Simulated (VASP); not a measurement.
# SiC (F-43m) in VASP: relaxation of the atoms with r2SCAN

Aim: the relaxation of the atoms of SiC with r2SCAN.

All numbers are computed with VASP 6.6.1; they aren't measurements. Logs are shortened: lines on timing, memory, paths and dates and some standing lists are left out, and cuts for length are marked.

### 1 The cell of the first run

Symmetry: F-43m, No. 216, cubic system. The conventional cell has a = 4.313 Å, b = 4.313 Å, c = 4.313 Å, α = 90.00°, β = 90.00°, γ = 90.00°. Si (site symmetry -43m) has 4 C at 1.87 Å within 2.5 Å. Within 2.5 Å of C (site symmetry -43m) lie 4 Si at 1.87 Å.

### 2 Relaxation of the atoms, r2SCAN (strained cell)

File POSCAR:

```
SiC
1.0
    0.0000000000      2.1563807890      2.1563807890
    2.1563807890      0.0000000000      2.1563807890
    2.1563807890      2.1563807890      0.0000000000
Si C
1 1
Direct
    0.0000000000      0.0000000000      0.0000000000
    0.2500000000      0.2500000000      0.2500000000
```

File INCAR.step1:

```
PREC = Accurate
ENCUT = 580
ISMEAR = 0
SIGMA = 0.02
LREAL = F
LASPH = T
NELM = 120
GGA = PE
ALGO = Normal
EDIFF = 1E-5
LWAVE = T
LCHARG = F
GGA_COMPAT = F
IBRION = 2
EDIFFG = -0.01
NELMIN = 4
NSW = 100
```

File INCAR.step2:

```
PREC = Accurate
ENCUT = 580
EDIFF = 1E-7
ISMEAR = 0
SIGMA = 0.02
LREAL = F
LASPH = T
NELM = 120
ALGO = Normal
ISIF = 2
LWAVE = F
LCHARG = F
METAGGA = R2SCAN
LMIXTAU = T
IBRION = 2
NSW = 60
EDIFFG = -0.002
ISTART = 1
GGA_COMPAT = F
NELMIN = 4
```

File KPOINTS:

```
regular mesh
0
Gamma
  10 10 10
```

Potentials or basis: VASP PAW PBE potentials, release 64 (Si, C).

The run is started by

```bash
$ cat potpaw_PBE.64/Si/POTCAR potpaw_PBE.64/C/POTCAR > POTCAR
$ cp INCAR.step1 INCAR
$ mpirun -np 1 vasp_std > vasp.out
$ cp INCAR.step2 INCAR
$ mpirun -np 1 vasp_std > vasp.out
```

OUTCAR:

```text
PREC = Accurate
   ENCUT = 580
   EDIFF = 1E-7
   ISMEAR = 0
   LREAL = F
   LASPH = T
   NELM = 120
   ISIF = 2
   METAGGA = R2SCAN
   IBRION = 2
   NSW = 60
   EDIFFG = -0.002
   ISTART = 1
   NELMIN = 4

 ion  position               nearest neighbor table
   1  0.000  0.000  0.000-   2 1.87   2 1.87   2 1.87   2 1.87
   2  0.250  0.250  0.250-   1 1.87   1 1.87   1 1.87   1 1.87

  LATTYP: Found a face centered cubic cell.
 ALAT       =     4.3127615780

  Lattice vectors:

 A1 = (   0.0000000000,   2.1563807890,   2.1563807890)
 A2 = (   2.1563807890,   0.0000000000,   2.1563807890)
 A3 = (   2.1563807890,   2.1563807890,   0.0000000000)

Analysis of symmetry for initial positions (statically):
=====================================================================
 Subroutine PRICEL returns:
 Original cell was already a primitive cell.

 Routine SETGRP: Setting up the symmetry group for a
 face centered cubic supercell.

 Subroutine GETGRP returns: Found 24 space group operations
 (whereof 24 operations were pure point group operations)
 out of a pool of 48 trial point group operations.

The static configuration has the point symmetry T_d .

Analysis of symmetry for dynamics (positions and initial velocities):
=====================================================================
 Subroutine PRICEL returns:
 Original cell was already a primitive cell.

 Routine SETGRP: Setting up the symmetry group for a
 face centered cubic supercell.

 Subroutine GETGRP returns: Found 24 space group operations
 (whereof 24 operations were pure point group operations)
 out of a pool of 48 trial point group operations.

The dynamic configuration has the point symmetry T_d .

 Subroutine INISYM returns: Found 24 space group operations
 (whereof 24 operations are pure point group operations),
 and found     1 'primitive' translations

----------------------------------------------------------------------------------------

                                     Primitive cell

  volume of cell :      20.0542

  direct lattice vectors                    reciprocal lattice vectors
     0.000000000  2.156380789  2.156380789    -0.231869994  0.231869994  0.231869994
     2.156380789  0.000000000  2.156380789     0.231869994 -0.231869994  0.231869994
     2.156380789  2.156380789  0.000000000     0.231869994  0.231869994 -0.231869994

  length of vectors
     3.049582957  3.049582957  3.049582957     0.401610610  0.401610610  0.401610610

  position of ions in fractional coordinates (direct lattice)
     0.000000000  0.000000000  0.000000000
     0.250000000  0.250000000  0.250000000

  ion indices of the primitive-cell ions
   primitive index   ion index
                 1           1
                 2           2

----------------------------------------------------------------------------------------

 KPOINTS: regular mesh

Automatic generation of k-mesh.
 Grid dimensions read from file:
 generate k-points for:   10   10   10

 Generating k-lattice:

  Cartesian coordinates                     Fractional coordinates (reciprocal lattice)
    -0.023186999  0.023186999  0.023186999     0.100000000  0.000000000  0.000000000
     0.023186999 -0.023186999  0.023186999     0.000000000  0.100000000  0.000000000
     0.023186999  0.023186999 -0.023186999     0.000000000  0.000000000  0.100000000

  Length of vectors
     0.040161061  0.040161061  0.040161061

  Shift w.r.t. Gamma in fractional coordinates (k-lattice)
     0.000000000  0.000000000  0.000000000

 Subroutine IBZKPT returns following result:
 ===========================================

 Found     47 irreducible k-points:

 Following reciprocal coordinates:
            Coordinates               Weight
  0.000000  0.000000  0.000000      1.000000
  0.100000  0.000000  0.000000      8.000000
  0.200000  0.000000  0.000000      8.000000
  0.300000  0.000000  0.000000      8.000000
  0.400000  0.000000  0.000000      8.000000
  0.500000  0.000000  0.000000      4.000000
[... 16 lines left out ...]
  0.300000  0.300000  0.000000      6.000000
  0.400000  0.300000  0.000000     24.000000
 [... further k-points ...]
   k-points           NKPTS =     47   k-points in BZ     NKDIM =     47   number of bands    NBANDS=      8
   number of dos      NEDOS =    301   number of ions     NIONS =      2
   total plane-waves  NPLWV =  13824
   dimension x,y,z NGX =    24 NGY =   24 NGZ =   24
   dimension x,y,z NGXF=    48 NGYF=   48 NGZF=   48
   ions per type =               1   1
   NGX,Y,Z   is equivalent  to a cutoff of  13.08, 13.08, 13.08 a.u.
   NGXF,Y,Z  is equivalent  to a cutoff of  26.17, 26.17, 26.17 a.u.
 SYSTEM =  unknown system
   PREC   = accura    normal or accurate (medium, high low for compatibility)
   ISTART =      1    job   : 0-new  1-cont  2-samecut
   ICHARG =      0    charge: 1-file 2-atom 10-const
   ISPIN  =      1    spin polarized calculation?
   LNONCOLLINEAR =      F non collinear calculations
   LSORBIT =      F    spin-orbit coupling
   LASPH  =      T    aspherical Exc in radial PAW
   ENCUT  =  580.0 eV  42.63 Ry    6.53 a.u.   5.99  5.99  5.99*2*pi/ulx,y,z
   NELM   =    120;   NELMIN=  4; NELMDL=  0     # of ELM steps
   EDIFF  = 0.1E-06   stopping-criterion for ELM
   LREAL  =      F    real-space projection
   EDIFFG = -.2E-02   stopping-criterion for IOM
   NSW    =     60    number of steps for IOM
   IBRION =      2    ionic relax: 0-MD 1-quasi-New 2-CG
   NFREE  =      1    steps in history (QN), initial steepest desc. (CG)
   ISIF   =      2    stress and relaxation
   ISYM   =      2    0-nonsym 1-usesym 2-fastsym
   POTIM  = 0.5000    time-step for ionic-motion
   TEBEG  =    0.0;   TEEND  =   0.0 temperature during run
   PSTRESS=    0.0 pullay stress
   NELECT =       8.0000    total number of electrons
   NUPDOWN=      -1.0000    fix difference up-down
   EMIN   =  10.00;   EMAX   =-10.00  energy-range for DOS
   EFERMI =   0.00;   METHOD = LEGACY
   ISMEAR =     0;   SIGMA  =   0.02  broadening in eV -4-tet -1-fermi 0-gaus
   EFERMI_NEDOS =   21; number of points for ismear=-14 and -15
   IALGO  =     38    algorithm
   IMIX   =      4    mixing-type and parameters
     AMIX     =   0.40;   BMIX     =  1.00
     AMIX_MAG =   1.60;   BMIX_MAG =  1.00
  volume/ion in A,a.u.               =      10.03        67.67
  Fermi-wavevector in a.u.,A,eV,Ry     =   1.205136  2.277377 19.760457  1.452353
  Thomas-Fermi vector in A             =   2.340841
   LORBIT       =      0    0 simple, 1 ext, 2 COOP (PROOUT), +10 PAW based schemes
   METAGGA = R2SCAN    functional components
   LHFCALC =     F    Hartree Fock is set to
   AEXX    =    0.0000 exact exchange contribution
   IVDW    =     0    specifies the selected vdW correction
   LEPSILON=     F    determine dielectric tensor
   LRPA    =     F    only Hartree local field effects (RPA)
 conjugate gradient relaxation of ions
 non-spin polarized calculation
 Gauss-broadening in eV      SIGMA  =   0.02
  energy-cutoff  :      580.00
  volume of cell :       20.05
 maximum number of plane-waves:       648
   NGX = 11   NGY = 11   NGZ = 11

 number of electron       8.0000000 magnetization

 Free energy of the ion-electron system (eV)
  ---------------------------------------------------
  ext. energy  EPLUGINS =         0.00000000
  ---------------------------------------------------
  free energy    TOTEN  =       -19.31522284 eV

  energy without entropy =      -19.31522284  energy(sigma->0) =      -19.31522284

 E-fermi :   8.4812     XC(G=0): -12.0752

 val. band max:        8.3347985119   @ k =   0.0000   0.0000   0.0000
 cond. band min:      10.0394380210   @ k =   0.5000   0.5000   0.0000
 fundamental gap:      1.7046395091
 Fermi energy:         8.4811786743

 k-point     1 :       0.0000    0.0000    0.0000
  band No.  band energies     occupation
      1      -8.0957      2.00000
      2       8.3348      2.00000
      3       8.3348      2.00000
      4       8.3348      2.00000
      5      15.5641      0.00000
      6      16.4219      0.00000
      7      16.4219      0.00000
      8      16.4219      0.00000

 k-point     2 :       0.1000    0.0000    0.0000
  band No.  band energies     occupation
      1      -7.8883      2.00000
      2       7.2819      2.00000
      3       8.1943      2.00000
      4       8.1943      2.00000
      5      15.7598      0.00000
      6      16.6854      0.00000
      7      16.6854      0.00000
      8      16.8196      0.00000

 k-point     3 :       0.2000    0.0000    0.0000
  band No.  band energies     occupation
      1      -7.2758      2.00000
      2       5.0435      2.00000
      3       7.8707      2.00000
      4       7.8707      2.00000
      5      15.4129      0.00000
      6      17.0574      0.00000
      7      17.0574      0.00000
      8      18.1937      0.00000

 k-point     4 :       0.3000    0.0000    0.0000
  band No.  band energies     occupation
      1      -6.2987      2.00000
      2       2.5924      2.00000
      3       7.5361      2.00000
      4       7.5361      2.00000
      5      14.9974      0.00000
      6      16.8564      0.00000
      7      16.8564      0.00000
      8      19.2239      0.00000

 k-point     5 :       0.4000    0.0000    0.0000
  band No.  band energies     occupation
      1      -5.1005      2.00000
      2       0.4249      2.00000
      3       7.3036      2.00000
      4       7.3036      2.00000
      5      14.7251      0.00000
      6      16.4154      0.00000
      7      16.4154      0.00000
      8      19.4896      0.00000

 k-point     6 :       0.5000    0.0000    0.0000
  band No.  band energies     occupation
      1      -4.3533      2.00000
      2      -0.6568      2.00000
      3       7.2220      2.00000
      4       7.2220      2.00000
      5      14.6337      0.00000
      6      16.2255      0.00000
      7      16.2255      0.00000
      8      19.4794      0.00000

 k-point     7 :       0.1000    0.1000    0.0000
  band No.  band energies     occupation
      1      -7.8191      2.00000
      2       7.5582      2.00000
      3       7.8342      2.00000
      4       7.8342      2.00000
      5      15.6024      0.00000
      6      16.3622      0.00000
      7      17.1871      0.00000
      8      17.1871      0.00000
[... 133 lines left out ...]
 k-point    20 :      -0.4000    0.2000    0.0000
  band No.  band energies     occupation
      1      -3.8721      2.00000
      2       0.1403      2.00000
      3       4.4192      2.00000
      4       6.5729      2.00000
      5      13.7507      0.00000
      6      17.5569      0.00000
      7      18.1982      0.00000
      8      20.7623      0.00000

 k-point    21 :      -0.3000    0.2000    0.0000
  band No.  band energies     occupation
      1      -4.8594      2.00000
      2       1.5721      2.00000
      3       4.3273      2.00000
      4       7.0976      2.00000
      5      14.5947      0.00000
      6      17.5465      0.00000
      7      17.9119      0.00000
      8      19.7858      0.00000

 k-point    22 :      -0.2000    0.2000    0.0000
  band No.  band energies     occupation
      1      -5.9709      2.00000
      2       3.2694      2.00000
      3       4.9526      2.00000
      4       7.6549      2.00000
      5      15.6599      0.00000
      6      17.2884      0.00000
      7      17.5452      0.00000
      8      18.5290      0.00000

 k-point    23 :       0.3000    0.3000    0.0000
  band No.  band energies     occupation
      1      -5.6888      2.00000
      2       3.7566      2.00000
      3       5.8204      2.00000
      4       5.8204      2.00000
      5      12.0146      0.00000
      6      14.6149      0.00000
      7      21.0531      0.00000
      8      21.0531      0.00000

 k-point    24 :       0.4000    0.3000    0.0000
  band No.  band energies     occupation
      1      -4.7758      2.00000
      2       2.4619      2.00000
      3       5.0017      2.00000
      4       5.5402      2.00000
      5      11.6660      0.00000
      6      14.6409      0.00000
      7      21.1974      0.00000
      8      21.4556      0.00000

 [... further k-points ...]

------------------------ aborting loop because EDIFF is reached ----------------------------------------

  FORCE on cell =-STRESS in cart. coord.  units (eV):
  Direction    XX          YY          ZZ          XY          YZ          ZX
  --------------------------------------------------------------------------------------
  -------------------------------------------------------------------------------------
  Total        0.8657990      0.8657990      0.8657990      0.0000000      0.0000000     -0.0000000
  in kB       69.1705638     69.1705638     69.1705638      0.0000000      0.0000000     -0.0000000
  external PRESSURE =      69.1705638 kB  Pullay stress =       0.0000000 kB

 VOLUME and BASIS-vectors are now :
 -----------------------------------------------------------------------------
  energy-cutoff  :      580.00
  volume of cell :       20.05
      direct lattice vectors                 reciprocal lattice vectors
     0.000000000  2.156380789  2.156380789    -0.231869994  0.231869994  0.231869994
     2.156380789  0.000000000  2.156380789     0.231869994 -0.231869994  0.231869994
     2.156380789  2.156380789  0.000000000     0.231869994  0.231869994 -0.231869994

 POSITION                                       TOTAL-FORCE (eV/Angst)
 -----------------------------------------------------------------------------------
      0.00000      0.00000      0.00000         0.000000      0.000000     -0.000000
      1.07819      1.07819      1.07819        -0.000000     -0.000000      0.000000
 -----------------------------------------------------------------------------------
    total drift:                                0.000000      0.000000      0.000000

  FREE ENERGIE OF THE ION-ELECTRON SYSTEM (eV)
  ---------------------------------------------------
  free  energy   TOTEN  =       -19.3152228376 eV

  energy  without entropy=      -19.3152228376  energy(sigma->0) =      -19.31522284

 reached required accuracy - stopping structural energy minimisation
```

Wall time 29 s (1 thread of Intel Xeon (Emerald Rapids), shared host); peak memory 0.14 GiB.

Results:

| Property | Result |
| --- | --- |
| Free energy | -19.3152 eV |
| Pressure after relaxing | 6.9 GPa |
| Band gap on the k mesh | 1.70 eV (least direct gap 5.10 eV) |

Final structure:
```cif
data_structure
_symmetry_space_group_name_H-M 'P 1'
_symmetry_Int_Tables_number 1
_cell_length_a 3.0496
_cell_length_b 3.0496
_cell_length_c 3.0496
_cell_angle_alpha 60.000
_cell_angle_beta 60.000
_cell_angle_gamma 60.000
_cell_volume 20.05
loop_
_atom_site_label
_atom_site_type_symbol
_atom_site_fract_x
_atom_site_fract_y
_atom_site_fract_z
_atom_site_occupancy
Si1 Si 0.00000 0.00000 0.00000 1
C1 C 0.25000 0.25000 0.25000 1
```

Levels at points of the mesh, in eV from the valence-band top:
```tsv
k point	band 1	band 2	band 3	band 4	band 5	band 6	band 7	band 8
(0.00, 0.00, 0.00)	-16.43	0.00	0.00	0.00	7.23	8.09	8.09	8.09
(0.50, 0.00, 0.00)	-12.69	-8.99	-1.11	-1.11	6.30	7.89	7.89	11.14
(0.50, 0.50, 0.00)	-11.19	-8.15	-3.39	-3.39	1.70	4.95	15.52	15.52
```

Caveat: the cell differs from its parent crystal (strained cell); the relaxation stopped at its first step, so nothing moved; the PAW data sets were made with another functional, which shifts forces and pressure a little. A k mesh can miss the band edges.
